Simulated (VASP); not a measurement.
# ScAl3N4 (Cm) in VASP: a series of runs

Runs on ScAl3N4. Level: LDA. Tasks: single point.

Everything below comes from runs of VASP 6.6.1. Logs are shortened: lines on timing, memory, paths and dates and some standing lists are left out, and cuts for length are marked.

### Step 1. The cell of the first run

The structure is monoclinic, space group Cm (No. 8). Conventional cell: a = 11.447 Å, b = 3.150 Å, c = 5.505 Å, α = 90.00°, β = 118.67°, γ = 90.00°. Within 2.6 Å of Sc (site symmetry m) lie 4 N at 1.98 to 2.05 Å. Within 2.4 Å of Al (site symmetry m) lie 4 N at 1.84 to 1.94 Å. Al (site symmetry m) has 4 N at 1.86 to 1.92 Å within 2.5 Å. Within 2.5 Å of Al (site symmetry m) lie 4 N at 1.89 to 1.93 Å. N (site symmetry m) has 3 Al at 1.89 Å and 1 Sc at 2.05 Å within 2.5 Å. N (site symmetry m) has 4 Al at 1.92 to 1.94 Å within 2.5 Å. Within 2.4 Å of N (site symmetry m) lie 2 Al at 1.84 to 1.86 Å and 2 Sc at 1.98 Å. N (site symmetry m) has 3 Al at 1.87 to 1.89 Å and 1 Sc at 2.03 Å within 2.5 Å.

### Step 2. Single point, LDA (strained cell)

INCAR reads:

```
SYSTEM = ScAl3N4
PREC     = Accurate       ! precision mode
ENCUT    = 600            ! plane-wave cutoff, eV
EDIFF    = 1E-6           ! SCF threshold, eV
ISMEAR   = 0              ! smearing method
SIGMA    = 0.02           ! smearing width, eV
LREAL    = .FALSE.        ! projectors in reciprocal space
LASPH    = .TRUE.         ! aspherical terms in the spheres
NELM     = 120            ! most SCF steps
ALGO     = Normal         ! electronic algorithm
ISIF     = 2              ! what is computed and relaxed
LWAVE    = .FALSE.        ! write WAVECAR
LCHARG   = .TRUE.         ! write CHGCAR
GGA      = CA             ! functional
LELF     = .TRUE.         ! ELF
LVHAR    = .TRUE.       
NBANDS   = 30             ! bands
GGA_COMPAT= .FALSE.
```

KPOINTS reads:

```
Automatic mesh
0
G
  8 6 8
  0 0 0
```

POSCAR reads:

```
ScAl3N4
1.0
   -3.1503090051      0.0000000000      0.0000000000
    0.0000000000      5.5053095107     -0.0035888903
    1.5751545025     -2.7494397152     -5.0200202089
Sc Al N
1 3 4
Direct
    0.0041192017      0.3346516110      0.0082384034
    0.4996296253      0.8359054606     -0.0007407494
    0.7534767094      0.4173212643      0.5069534189
    0.2455555985      0.9156264111      0.4911111970
    0.8001811676      0.1307414284      0.6003623352
    0.3068254281      0.6440304773      0.6136508562
    0.5685587058      0.2147064470      0.1371174116
    0.0576535635      0.7430169002      0.1153071271
```

Potentials or basis: VASP PAW LDA potentials, release 64 (Sc_sv, Al, N).

On the command line:

```bash
$ cat potpaw_LDA.64/Sc_sv/POTCAR potpaw_LDA.64/Al/POTCAR potpaw_LDA.64/N/POTCAR > POTCAR
$ mpirun -np 1 vasp_std > vasp.out
```

OUTCAR:

```text
SYSTEM = ScAl3N4
   PREC = Accurate
   ENCUT = 600
   EDIFF = 1E-6
   ISMEAR = 0
   LREAL = .FALSE.
   LASPH = .TRUE.
   NELM = 120
   ISIF = 2
   GGA = CA

 ion  position               nearest neighbor table
   1  0.004  0.335  0.008-   7 1.98   7 1.98   8 2.03   5 2.05   4 3.06   3 3.10   3 3.10   3 3.11
                             2 3.14   2 3.14   4 3.16   4 3.16   2 3.20   2 3.20
   2  0.500  0.836  0.999-   7 1.84   8 1.87   8 1.87   6 1.94   4 3.07   4 3.07   3 3.08   3 3.08
                             3 3.12   4 3.14   1 3.14   1 3.14   1 3.20   1 3.20
   3  0.753  0.417  0.507-   7 1.86   5 1.89   6 1.92   6 1.92   2 3.08   2 3.08   1 3.10   1 3.10
                             1 3.11   2 3.12   4 3.14   4 3.14   4 3.20   4 3.20
   4  0.246  0.916  0.491-   5 1.89   5 1.89   8 1.89   6 1.93   1 3.06   2 3.07   2 3.07   2 3.14
                             3 3.14   3 3.14   1 3.16   1 3.16   3 3.20   3 3.20
   5  0.800  0.131  0.600-   4 1.89   4 1.89   3 1.89   1 2.05
   6  0.307  0.644  0.614-   3 1.92   3 1.92   4 1.93   2 1.94
   7  0.569  0.215  0.137-   2 1.84   3 1.86   1 1.98   1 1.98
   8  0.058  0.743  0.115-   2 1.87   2 1.87   4 1.89   1 2.03

  LATTYP: Found a base centered monoclinic cell.
 ALAT       =    11.4472741987
 B/A-ratio  =     0.2752016725
 C/A-ratio  =     0.4809276501
 COS(beta)  =    -0.4797939757

  Lattice vectors:

 A1 = (   1.5751545025,  -2.7494397152,  -5.0200202089)
 A2 = (  -1.5751545026,  -2.7494397152,  -5.0200202089)
 A3 = (   0.0000000000,   5.5053095107,  -0.0035888903)

Analysis of symmetry for initial positions (statically):
=====================================================================
 Subroutine PRICEL returns:
 Original cell was already a primitive cell.

 Routine SETGRP: Setting up the symmetry group for a
 base centered monoclinic supercell.

 Subroutine GETGRP returns: Found  2 space group operations
 (whereof  2 operations were pure point group operations)
 out of a pool of  4 trial point group operations.

The static configuration has the point symmetry C_1h.

Analysis of symmetry for dynamics (positions and initial velocities):
=====================================================================
 Subroutine PRICEL returns:
 Original cell was already a primitive cell.

 Routine SETGRP: Setting up the symmetry group for a
 base centered monoclinic supercell.

 Subroutine GETGRP returns: Found  2 space group operations
 (whereof  2 operations were pure point group operations)
 out of a pool of  4 trial point group operations.

The dynamic configuration has the point symmetry C_1h.

 Subroutine INISYM returns: Found  2 space group operations
 (whereof  2 operations are pure point group operations),
 and found     1 'primitive' translations

----------------------------------------------------------------------------------------

                                     Primitive cell

  volume of cell :      87.0954

  direct lattice vectors                    reciprocal lattice vectors
    -3.150309005  0.000000000  0.000000000    -0.317429179 -0.000064906 -0.099565644
     0.000000000  5.505309511 -0.003588890     0.000000000  0.181577999 -0.099449353
     1.575154502 -2.749439715 -5.020020209     0.000000000 -0.000129813 -0.199131287

  length of vectors
     3.150309005  5.505310680  5.936424290     0.332677930  0.207028365  0.199131330

  position of ions in fractional coordinates (direct lattice)
     0.004119202  0.334651611  0.008238403
     0.499629625  0.835905461  0.999259251
     0.753476709  0.417321264  0.506953419
     0.245555598  0.915626411  0.491111197
     0.800181168  0.130741428  0.600362335
     0.306825428  0.644030477  0.613650856
     0.568558706  0.214706447  0.137117412
     0.057653563  0.743016900  0.115307127

  ion indices of the primitive-cell ions
   primitive index   ion index
                 1           1
                 2           2
                 3           3
                 4           4
                 5           5
                 6           6
                 7           7
                 8           8

----------------------------------------------------------------------------------------

 KPOINTS: Automatic mesh

Automatic generation of k-mesh.
 Grid dimensions read from file:
 generate k-points for:    8    6    8

 Generating k-lattice:

  Cartesian coordinates                     Fractional coordinates (reciprocal lattice)
    -0.039678647 -0.000008113 -0.012445705     0.125000000  0.000000000  0.000000000
     0.000000000  0.030263000 -0.016574892     0.000000000  0.166666667  0.000000000
     0.000000000 -0.000016227 -0.024891411     0.000000000  0.000000000  0.125000000

  Length of vectors
     0.041584741  0.034504727  0.024891416

  Shift w.r.t. Gamma in fractional coordinates (k-lattice)
     0.000000000  0.000000000  0.000000000

 Subroutine IBZKPT returns following result:
 ===========================================

[... 34 lines left out ...]
   EDIFFG = 0.1E-04   stopping-criterion for IOM
   NSW    =      0    number of steps for IOM
   IBRION =     -1    ionic relax: 0-MD 1-quasi-New 2-CG
   NFREE  =      0    steps in history (QN), initial steepest desc. (CG)
   ISIF   =      2    stress and relaxation
   ISYM   =      2    0-nonsym 1-usesym 2-fastsym
   POTIM  = 0.5000    time-step for ionic-motion
   TEBEG  =    0.0;   TEEND  =   0.0 temperature during run
   PSTRESS=    0.0 pullay stress
   NELECT =      40.0000    total number of electrons
   NUPDOWN=      -1.0000    fix difference up-down
   EMIN   =  10.00;   EMAX   =-10.00  energy-range for DOS
   EFERMI =   0.00;   METHOD = LEGACY
   ISMEAR =     0;   SIGMA  =   0.02  broadening in eV -4-tet -1-fermi 0-gaus
   EFERMI_NEDOS =   21; number of points for ismear=-14 and -15
   IALGO  =     38    algorithm
   IMIX   =      4    mixing-type and parameters
     AMIX     =   0.40;   BMIX     =  1.00
     AMIX_MAG =   1.60;   BMIX_MAG =  1.00
  volume/ion in A,a.u.               =      10.89        73.47
  Fermi-wavevector in a.u.,A,eV,Ry     =   1.263077  2.386869 21.706225  1.595363
  Thomas-Fermi vector in A             =   2.396452
   LORBIT       =      0    0 simple, 1 ext, 2 COOP (PROOUT), +10 PAW based schemes
   GGA     = CA    functional components
   LHFCALC =     F    Hartree Fock is set to
   AEXX    =    0.0000 exact exchange contribution
   IVDW    =     0    specifies the selected vdW correction
   LEPSILON=     F    determine dielectric tensor
   LRPA    =     F    only Hartree local field effects (RPA)
 non-spin polarized calculation
 Gauss-broadening in eV      SIGMA  =   0.02
  energy-cutoff  :      600.00
  volume of cell :       87.10
 maximum number of plane-waves:      2922
 NGX is ok and might be reduce to    28

 number of electron      40.0000000 magnetization

 Free energy of the ion-electron system (eV)
  ---------------------------------------------------
  ext. energy  EPLUGINS =         0.00000000
  ---------------------------------------------------
  free energy    TOTEN  =       -68.01921740 eV

  energy without entropy =      -68.01921740  energy(sigma->0) =      -68.01921740

 E-fermi :   5.3160     XC(G=0): -11.3624

 val. band max:        5.1979448779   @ k =   0.5000   0.5000   0.2500
 cond. band min:       9.1778064836   @ k =  -0.3750   0.5000   0.1250
 fundamental gap:      3.9798616057
 Fermi energy:         5.3159877450

 k-point     1 :       0.0000    0.0000    0.0000
  band No.  band energies     occupation
      1     -40.5933      2.00000
      2     -19.8203      2.00000
      3     -19.8044      2.00000
      4     -19.5779      2.00000
      5      -9.2592      2.00000
      6      -7.2922      2.00000
[... 22 lines left out ...]
     29      14.5665      0.00000
     30      15.3993      0.00000

 k-point     2 :       0.1250   -0.0000    0.0000
  band No.  band energies     occupation
      1     -40.5869      2.00000
      2     -19.8144      2.00000
      3     -19.7973      2.00000
      4     -19.6465      2.00000
      5      -9.0957      2.00000
      6      -7.2623      2.00000
[... 718 lines left out ...]
 k-point    24 :       0.2500    0.5000    0.0000
  band No.  band energies     occupation
      1     -40.5713      2.00000
      2     -19.8651      2.00000
      3     -19.7827      2.00000
      4     -19.7444      2.00000
      5      -8.1032      2.00000
      6      -7.6728      2.00000
[... 22 lines left out ...]
     29      13.8039      0.00000
     30      14.8470      0.00000

 [... further k-points ...]

------------------------ aborting loop because EDIFF is reached ----------------------------------------

  FORCE on cell =-STRESS in cart. coord.  units (eV):
  Direction    XX          YY          ZZ          XY          YZ          ZX
  --------------------------------------------------------------------------------------
  -------------------------------------------------------------------------------------
  Total        2.7087808      2.5525922      1.1851054      0.0000000      0.0362351      0.0000000
  in kB       49.8297902     46.9565990     21.8007871      0.0000000      0.6665687      0.0000000
  external PRESSURE =      39.5290588 kB  Pullay stress =       0.0000000 kB

 VOLUME and BASIS-vectors are now :
 -----------------------------------------------------------------------------
  energy-cutoff  :      600.00
  volume of cell :       87.10
      direct lattice vectors                 reciprocal lattice vectors
    -3.150309005  0.000000000  0.000000000    -0.317429179 -0.000064906 -0.099565644
     0.000000000  5.505309511 -0.003588890     0.000000000  0.181577999 -0.099449353
     1.575154502 -2.749439715 -5.020020209     0.000000000 -0.000129813 -0.199131287

 POSITION                                       TOTAL-FORCE (eV/Angst)
 -----------------------------------------------------------------------------------
     -0.00000      1.81971     -0.04256         0.000000      0.024678      0.018172
     -0.00000      1.85452     -5.01930         0.000000     -0.009672      0.012496
     -1.57515      0.90364     -2.54641        -0.000000      0.004893     -0.015580
     -0.00000      3.69053     -2.46867        -0.000000     -0.007473     -0.005958
     -1.57515     -0.93089     -3.01430         0.000000     -0.002425      0.049538
     -0.00000      1.85839     -3.08285        -0.000000      0.004426     -0.004515
     -1.57515      0.80503     -0.68910        -0.000000     -0.067880     -0.043137
      0.00000      3.77351     -0.58151        -0.000000      0.053454     -0.011016
 -----------------------------------------------------------------------------------
    total drift:                               -0.000003      0.000251     -0.000061

  FREE ENERGIE OF THE ION-ELECTRON SYSTEM (eV)
  ---------------------------------------------------
  free  energy   TOTEN  =       -68.0192174004 eV

  energy  without entropy=      -68.0192174004  energy(sigma->0) =      -68.01921740
```

Run time: 4.6 min. Hardware: 1 thread of Oxide Virtual Turin-like, shared host; peak memory 0.4 GiB.

What came out:

* Free energy: -68.0192 eV
* Pressure: 4.0 GPa
* Largest force: 0.080 eV/Å
* Band gap on the k mesh: 3.98 eV (least direct gap 4.04 eV)

Forces in eV/Å, atoms in the order of the input:
```
Sc   0.000  0.025  0.018
Al   0.000 -0.010  0.012
Al   0.000  0.005 -0.016
Al   0.000 -0.007 -0.006
N    0.000 -0.002  0.050
N    0.000  0.004 -0.005
N    0.000 -0.068 -0.043
N    0.000  0.053 -0.011
```

Levels at points of the mesh, in eV from the valence-band top:
```csv
k point,band 17,band 18,band 19,band 20,band 21,band 22,band 23,band 24
"(0.00, 0.00, 0.00)",-0.65,-0.55,-0.42,-0.23,3.99,4.46,4.89,5.17
"(0.50, 0.00, 0.00)",-1.37,-0.96,-0.39,-0.22,4.37,4.67,5.14,6.10
"(0.00, 0.50, 0.00)",-0.78,-0.73,-0.42,-0.26,4.61,5.50,5.78,5.96
"(0.50, 0.50, 0.00)",-1.59,-1.01,-0.26,0.00,4.24,4.43,4.97,5.20
"(0.00, 0.00, 0.50)",-0.83,-0.73,-0.49,-0.39,4.34,4.72,5.60,5.92
"(0.00, 0.50, 0.50)",-1.05,-1.02,-0.13,-0.06,4.75,5.18,5.71,5.92
```

Caveat: the cell differs from its parent crystal (strained cell); the cell stands under pressure. A k mesh can miss the band edges.

### Step 3. Single point, LDA (strained cell)

INCAR reads:

```
SYSTEM = ScAl3N4
  PREC = Accurate
  ENCUT = 600
  EDIFF = 1E-6
  ISMEAR = 0
  SIGMA = 0.02
  LREAL = .FALSE.
  LASPH = .TRUE.
  NELM = 120
  ALGO = Normal
  ISIF = 2
  LWAVE = .FALSE.
  LCHARG = .TRUE.
  LELF = .TRUE.
  LVHAR = .TRUE.
  NBANDS = 30
  GGA_COMPAT = .FALSE.
```

KPOINTS reads:

```
regular mesh
0
G
  8 6 8
  0 0 0
```

POSCAR reads:

```
ScAl3N4
1.0
   -3.1503090051      0.0000000000      0.0000000000
    0.0000000000      5.5053095107     -0.0036078444
    1.5751545025     -2.7494397152     -5.0465324965
Sc Al N
1 3 4
Direct
    0.0033493019      0.3338329023      0.0066986037
    0.4997415151      0.8360253023     -0.0005169698
    0.7531815842      0.4172455552      0.5063631684
    0.2453018736      0.9151454083      0.4906037472
    0.8000924725      0.1307050332      0.6001849449
    0.3074367872      0.6445741719      0.6148735743
    0.5688479206      0.2154433738      0.1376958413
    0.0580485450      0.7430282529      0.1160970900
```

Potentials or basis: VASP PAW LDA potentials, release 64 (Sc_sv, Al, N).

On the command line:

```bash
$ cat potpaw_LDA.64/Sc_sv/POTCAR potpaw_LDA.64/Al/POTCAR potpaw_LDA.64/N/POTCAR > POTCAR
$ mpirun -np 1 vasp_std > vasp.out
```

Wall time 4.9 min (1 thread of Oxide Virtual Turin-like, shared host); peak memory 0.4 GiB.

The run converged. Its results:

```yaml
Free_energy: -68.0240 eV
Pressure: 3.0 GPa
Largest_force: 0.080 eV/Å
Band_gap_on_the_k_mesh: 3.98 eV (least direct gap 4.03 eV)
```

Forces in eV/Å, atoms in the order of the input:
```
Sc   0.000  0.023  0.020
Al   0.000 -0.009  0.013
Al   0.000  0.005 -0.015
Al   0.000 -0.008 -0.005
N    0.000 -0.002  0.048
N    0.000  0.004 -0.005
N    0.000 -0.066 -0.044
N    0.000  0.053 -0.012
```

Stress tensor (GPa, compression positive):
```
4.27 0.00 0.00
0.00 3.83 0.10
0.00 0.10 0.76
```

Levels at points of the mesh, in eV from the valence-band top:
| k point | band 17 | band 18 | band 19 | band 20 | band 21 | band 22 | band 23 | band 24 |
| --- | --- | --- | --- | --- | --- | --- | --- | --- |
| (0.00, 0.00, 0.00) | -0.63 | -0.50 | -0.38 | -0.24 | 3.98 | 4.44 | 4.87 | 5.18 |
| (0.50, 0.00, 0.00) | -1.36 | -0.95 | -0.38 | -0.19 | 4.36 | 4.69 | 5.14 | 6.08 |
| (0.00, 0.50, 0.00) | -0.74 | -0.74 | -0.40 | -0.23 | 4.62 | 5.49 | 5.79 | 5.94 |
| (0.50, 0.50, 0.00) | -1.57 | -0.98 | -0.24 | 0.00 | 4.25 | 4.42 | 4.96 | 5.17 |
| (0.00, 0.00, 0.50) | -0.80 | -0.70 | -0.45 | -0.35 | 4.33 | 4.73 | 5.61 | 5.91 |
| (0.00, 0.50, 0.50) | -1.02 | -1.00 | -0.11 | -0.04 | 4.74 | 5.16 | 5.72 | 5.90 |

Caveat: the cell differs from its parent crystal (strained cell). A k mesh can miss the band edges.

### Step 4. Single point, LDA (strained cell)

INCAR reads:

```
ALGO = Normal
EDIFF = 1E-6
ENCUT = 600
GGA = CA
GGA_COMPAT = False
ISIF = 2
ISMEAR = 0
LASPH = True
LCHARG = False
LREAL = False
LWAVE = False
NBANDS = 30
NELM = 120
PREC = Accurate
SIGMA = 0.02
```

KPOINTS reads:

```
k-points
0
Gamma
  8 6 8
```

POSCAR reads:

```
ScAl3N4
1.0
   -3.1503090051      0.0000000000      0.0000000000
    0.0000000000      5.5053095107     -0.0036222911
    1.5751545025     -2.7494397152     -5.0667400699
Sc Al N
1 3 4
Direct
    0.0027897205      0.3332332525      0.0055794411
    0.4998267608      0.8361105024     -0.0003464783
    0.7529621913      0.4171848950      0.5059243826
    0.2451173919      0.9148027431      0.4902347838
    0.8000348496      0.1306916746      0.6000696992
    0.3078768260      0.6449643400      0.6157536521
    0.5690526051      0.2159812966      0.1381052102
    0.0583396547      0.7430312957      0.1166793094
```

On the command line:

```bash
$ cat potpaw_LDA.64/Sc_sv/POTCAR potpaw_LDA.64/Al/POTCAR potpaw_LDA.64/N/POTCAR > POTCAR
$ mpirun -np 1 vasp_std > vasp.out
```

Run time: 5.1 min. Hardware: 1 thread of Oxide Virtual Turin-like, shared host; peak memory 0.4 GiB.

The run converged. Its results:

```yaml
Free_energy: -68.0249 eV
Pressure: 2.2 GPa
Largest_force: 0.080 eV/Å
Band_gap_on_the_k_mesh: 3.97 eV (least direct gap 4.03 eV)
```

Forces in eV/Å, atoms in the order of the input:
```
Sc   0.000  0.023  0.021
Al   0.000 -0.009  0.014
Al   0.000  0.005 -0.014
Al   0.000 -0.007 -0.005
N    0.000 -0.002  0.048
N    0.000  0.004 -0.005
N    0.000 -0.066 -0.046
N    0.000  0.052 -0.012
```

Stress tensor (GPa, compression positive):
```
 3.74  0.00  0.00
 0.00  3.20  0.12
 0.00  0.12 -0.33
```

Levels at points of the mesh, in eV from the valence-band top:
| k point | band 18 | band 19 | band 20 | band 21 | band 22 | band 23 |
| --- | --- | --- | --- | --- | --- | --- |
| (0.00, 0.00, 0.00) | -0.47 | -0.35 | -0.25 | 3.97 | 4.42 | 4.85 |
| (0.50, 0.00, 0.00) | -0.94 | -0.38 | -0.18 | 4.36 | 4.69 | 5.15 |
| (0.00, 0.50, 0.00) | -0.72 | -0.38 | -0.21 | 4.63 | 5.48 | 5.79 |
| (0.50, 0.50, 0.00) | -0.96 | -0.23 | 0.00 | 4.26 | 4.42 | 4.94 |
| (0.00, 0.00, 0.50) | -0.68 | -0.42 | -0.32 | 4.32 | 4.73 | 5.62 |
| (0.00, 0.50, 0.50) | -0.97 | -0.09 | -0.03 | 4.74 | 5.15 | 5.72 |

Caveat: the cell differs from its parent crystal (strained cell).

### Step 5. Summary

```tsv
cell	gap on the mesh (eV)	pressure (GPa)	largest force (eV/Å)
a = 3.150, b = 5.505, c = 5.936 Å, angles 117.6, 105.4, 90.0°, 8 atoms, atomic positions A	3.98	4.0	0.08
a = 3.150, b = 5.505, c = 5.959 Å, angles 117.4, 105.3, 90.0°, 8 atoms, atomic positions B	3.98	3.0	0.08
a = 3.150, b = 5.505, c = 5.976 Å, angles 117.4, 105.3, 90.0°, 8 atoms, atomic positions C	3.97	2.2	0.08
```

Alike in all rows: task single point; level LDA; potentials or basis VASP PAW LDA potentials, release 64 (Sc_sv, Al, N); no spin polarisation; k mesh 8 × 6 × 8; cutoff (eV) 600; smearing gaussian 0.02 eV.

Caveats: the cell stands under pressure (at least some runs).

Absolute energies hang on the potentials; compare differences alone.
